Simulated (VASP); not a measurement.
NiO: single point with r2SCAN

NiO:

```xyz
2
Lattice="0.0000 2.0913 2.0913 2.0913 0.0000 2.0913 2.0913 2.0913 0.0000" Properties=species:S:1:pos:R:3 pbc="T T T"
Ni    0.0000    0.0000    0.0000
O     2.0913    2.0913    2.0913
```

```
Program             : VASP 6.6.1
Task                : single point
Functional          : r2SCAN
Potentials or basis : VASP PAW PBE potentials, release 64 (Ni_sv_GW, O_h)
Cutoff              : 1480 eV
k mesh              : 6 × 6 × 6
Occupations         : fermi-dirac, width 0.05 eV
Spin                : collinear spin, ferromagnetic start
Starting moments    : [1.0, 0.0] μB
```

```json
{
  "Pressure": "0.7 GPa",
  "Band gap on the k mesh": "0.84 eV (least direct gap 1.91 eV)",
  "Net moment": "2.00 μB per cell",
  "Site moments": "Ni +1.70; O +0.21 μB",
  "Valence electrons inside the program's atomic spheres": "Ni 16.10; O 3.37"
}
```

Levels at points of the mesh, in eV from the valence-band top:
Spin up:
```tsv
k point	band 11	band 12	band 13	band 14	band 15	band 16
(0.00, 0.00, 0.00)	-2.80	-2.80	-2.80	2.12	18.71	19.60
(0.50, 0.00, 0.00)	-1.80	0.00	0.00	6.28	10.86	14.80
(0.50, 0.50, 0.00)	-3.11	-2.14	-2.14	6.74	11.57	12.74
```
Spin down:
| k point | band 7 | band 8 | band 9 | band 10 | band 11 | band 12 | band 13 | band 14 | band 15 | band 16 |
| --- | --- | --- | --- | --- | --- | --- | --- | --- | --- | --- |
| (0.00, 0.00, 0.00) | -2.18 | -2.18 | -2.16 | -2.16 | -2.16 | 0.84 | 0.85 | 2.69 | 18.80 | 19.94 |
| (0.50, 0.00, 0.00) | -4.39 | -4.39 | -1.22 | -1.22 | -0.85 | 3.59 | 3.59 | 6.62 | 11.69 | 15.22 |
| (0.50, 0.50, 0.00) | -3.58 | -3.58 | -3.06 | -1.16 | -1.16 | 1.31 | 1.87 | 7.38 | 12.21 | 13.12 |

Run time: 9.2 min on 1 thread of Intel(R) Xeon(R) Platinum 8259CL CPU @ 2.50GHz (Skylake/Cascade Lake), on a shared host, peak memory 0.37 GiB.

Caveat: the k points lie up to 0.43 Å⁻¹ apart; the PAW data sets were made with another functional, which shifts forces and pressure a little; a cell with one magnetic atom can't hold antiferromagnetic order, which such compounds often take. r2SCAN opens gaps a little over a GGA but as a rule still falls short of measured ones.
